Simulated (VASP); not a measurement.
A run of VASP 6.6.1:

Contents of POSCAR:

```
ZnSn6O16
1.0
    4.8274600300      4.8274600300      0.0000000000
   -4.8274600300      4.8274600300      0.0000000000
    0.0000000000      0.0000000000      6.4759066800
Sn Zn O
6 1 16
Direct
    0.0025274200      0.4996985900      0.2516369400
    0.4991940800     -0.0009048800      0.2443574200
    0.0004739300     -0.0003236000     -0.0004959300
   -0.0016319600      0.4998346200      0.7472516700
    0.5017606500     -0.0002180500      0.7546294200
    0.0004734000     -0.0003186900      0.4995180500
    0.5004607500      0.4992842100     -0.0006509100
    0.0069072400      0.8100645400      0.2514111100
    0.5020958800      0.2905773400      0.2222591300
   -0.0034585300      0.1894435700      0.2509087400
    0.4896911600      0.7071361800      0.2217999800
    0.2936519300      0.0064729400     -0.0026975900
    0.8131007100      0.5046835700      0.0012161200
    0.1879030400      0.4950927100     -0.0023007500
    0.7072480500     -0.0077320700      0.0016684600
    0.0044540500      0.8100208600      0.7481146900
    0.5112673700      0.2916962500      0.7765905100
   -0.0059072800      0.1894274300      0.7476330000
    0.4987895200      0.7082455500      0.7768359400
    0.3040772800      0.0035724500      0.5003950500
    0.8124539100      0.5071476300      0.4985042600
    0.1884507000      0.4925766700      0.5003452100
    0.6968752600     -0.0051031700      0.4985540600
```

INCAR.step1

```
PREC = Accurate
ENCUT = 580
ISMEAR = -1
SIGMA = 0.01
LREAL = False
LASPH = True
NELM = 120
NBANDS = 113
NELECT = 196.0
GGA = PE
ALGO = Normal
EDIFF = 1E-5
LWAVE = True
LCHARG = False
GGA_COMPAT = False
```

Contents of INCAR.step2:

```
PREC = Accurate
ENCUT = 580
EDIFF = 1E-6
ISMEAR = -1
SIGMA = 0.01
LREAL = False
LASPH = True
NELM = 120
ALGO = Normal
ISIF = 2
LWAVE = False
LCHARG = False
METAGGA = R2SCAN
LMIXTAU = True
NBANDS = 113
NELECT = 196.0
ISTART = 1
GGA_COMPAT = False
```

The input KPOINTS:

```
Automatic mesh
0
Gamma
  1 1 1
  0.25 0.25 0.25
```

Potentials or basis: VASP PAW PBE potentials, release 64 (Sn_d, Zn, O).

Run with:

```sh
$ cat potpaw_PBE.64/Sn_d/POTCAR potpaw_PBE.64/Zn/POTCAR potpaw_PBE.64/O/POTCAR > POTCAR
$ cp INCAR.step1 INCAR
$ mpirun -np 1 vasp_std > vasp.out
$ cp INCAR.step2 INCAR
$ mpirun -np 1 vasp_std > vasp.out
```

Hardware: 1 thread of Intel(R) Xeon(R) Platinum 8559C (Emerald Rapids) (shared host).

Problem. How long does it take, and how much memory?

Solution. Wall time 14 min on 1 thread of Intel(R) Xeon(R) Platinum 8559C (Emerald Rapids), with other jobs on the host, peak memory 0.49 GiB. Counts: k points 4.
